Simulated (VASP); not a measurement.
Write the native input for VASP 6.6.1 that does the following.

* Task: single point
* Functional: PBEsol
* Potentials or basis: VASP PAW PBE potentials, release 64 (Cr_pv)
* Cutoff: 520 eV
* k mesh: 22 × 22 × 22
* Occupations: gaussian, width 0.15 eV
* Spin: no spin polarisation
* Dipole correction: no
* Further INCAR settings: ALGO = Normal; EDIFF = 1e-06; NBANDS = 12

The structure of Cr lies in POSCAR:

```
Cr
1.0
    0.0000000000      1.8032000000      1.8400000000
    1.8032000000      0.0000000000      1.8400000000
    1.8032000000      1.8032000000      0.0000000000
Cr
1
Direct
    0.0000000000      0.0000000000      0.0000000000
```

This cell differs from its parent crystal: strain -0.0200 x Voigt [1, 1, 0, 0, 0, 0].

These files were run (other wordings do the same):

INCAR

```
SYSTEM = Cr
PREC = Accurate
ENCUT = 520
EDIFF = 1E-6
ISMEAR = 0
SIGMA = 0.15
LREAL = .False.
LASPH = .True.
NELM = 80
ALGO = Normal
ISIF = 2
LWAVE = .False.
LCHARG = .False.
GGA = PS
NBANDS = 12
```

KPOINTS

```
regular mesh
0
Gamma
  22 22 22
  0 0 0
```

Potentials or basis: VASP PAW PBE potentials, release 64 (Cr_pv).

Run with:

```console
$ cat potpaw_PBE.64/Cr_pv/POTCAR > POTCAR
$ mpirun -np 1 vasp_std > vasp.out
```

Results of the run:

| Property | Result |
| --- | --- |
| Pressure | -10.7 GPa |
| Band gap on the k mesh | zero (bands 6 and 7 overlap by 2.83 eV) |

Caveat: the cell differs from its parent crystal (strain -0.0200 x Voigt [1, 1, 0, 0, 0, 0]); the stress differs along the axes, from -13 to -7 GPa; the PAW data sets were made with another functional, which shifts forces and pressure a little; the run has no spin polarisation.

Run time: 60 s on 1 thread of AMD EPYC 9R45 96-Core Processor (Zen 5), on a shared host, peak memory 0.19 GiB.
